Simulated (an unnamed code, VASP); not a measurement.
## Ag: VASP beside the unnamed code

Contents of POSCAR:

```
Ag
1.0
    0.0000000000      2.0124535000      2.0737465000
    2.0124535000      0.0000000000      2.0737465000
    2.0124535000      2.0124535000      0.0000000000
Ag
1
Direct
    0.0000000000      0.0000000000      0.0000000000
```

The input INCAR.step1:

```
PREC = Accurate
ENCUT = 520
ISMEAR = 0
SIGMA = 0.15
LREAL = F
LASPH = T
NELM = 60
NBANDS = 12
GGA = PE
ALGO = Normal
EDIFF = 1E-4
LWAVE = T
LCHARG = F
```

File INCAR.step2:

```
PREC = Accurate
ENCUT = 520
EDIFF = 1E-7
ISMEAR = 0
SIGMA = 0.15
LREAL = F
LASPH = T
NELM = 60
ALGO = Normal
ISIF = 2
LWAVE = F
LCHARG = F
METAGGA = R2SCAN
LMIXTAU = T
NBANDS = 12
ISTART = 1
```

KPOINTS

```
Automatic mesh
0
Gamma
  20 20 20
```

Input for the unnamed code:

```yaml
crystal:
  lattice:
    - [0.0, 2.0124535, 2.0737465]
    - [2.0124535, 0.0, 2.0737465]
    - [2.0124535, 2.0124535, 0.0]
  atoms:
    - { symbol: Ag, position: [0.0, 0.0, 0.0] }
basis:
  ecutwfc: 500
kpoints:
  mp_grid: { grid: [20, 20, 20] }
hamiltonian:
  xc: r2scan
scf:
  occupations: { method: gaussian, width: 0.15 }
output:
  forces: true
  stress: true
  eigenvalues: true
```

Change from the starting cell: strain -0.015 along x and y, +0.015 along z, atoms carried along.

Alike in both runs: task single point; functional r2SCAN; k mesh 20 × 20 × 20; occupations gaussian, width 0.15 eV; no spin polarisation.

```csv
,VASP,unnamed code
version,VASP 6.6.1,unnamed code
potentials or method,"VASP PAW PBE potentials, release 64 (Ag)","scalar-relativistic, plane waves, PAW"
plane-wave cutoff (eV),520,500
valence electrons in the cell,11,19
```

VASP gave:

- gap on the k mesh at the Fermi level (eV): none
- pressure (GPa): 3.4
- traceless stress, the component that is largest in VASP (GPa): -0.93

**Question.** Which values does the unnamed code return?

**Answer.** gap on the k mesh at the Fermi level (eV): none; pressure (GPa): 3.2; traceless stress, the component that is largest in VASP (GPa): -0.91.

VASP's potentials were made for PBE, not for r2SCAN. A gap of «none» marks a metal or a gap that the smearing closes. VASP's potentials hold 11 valence electrons a cell and the unnamed code's 19, so a difference there can come from the potentials and not from the codes.

Time and hardware:

- unnamed code: 12 s of wall time on 1 thread of an Intel Xeon Platinum 8488C (Sapphire Rapids), started by `dft run input.yaml --threads 1 --pin off --max-ram 2560MiB --backend cpu --events-out ev --progress --plain --runs-dir out`.

Each run was timed once on a host shared with other jobs, which can slow it. A time includes anything else that the run computed. The unnamed code was a development build.
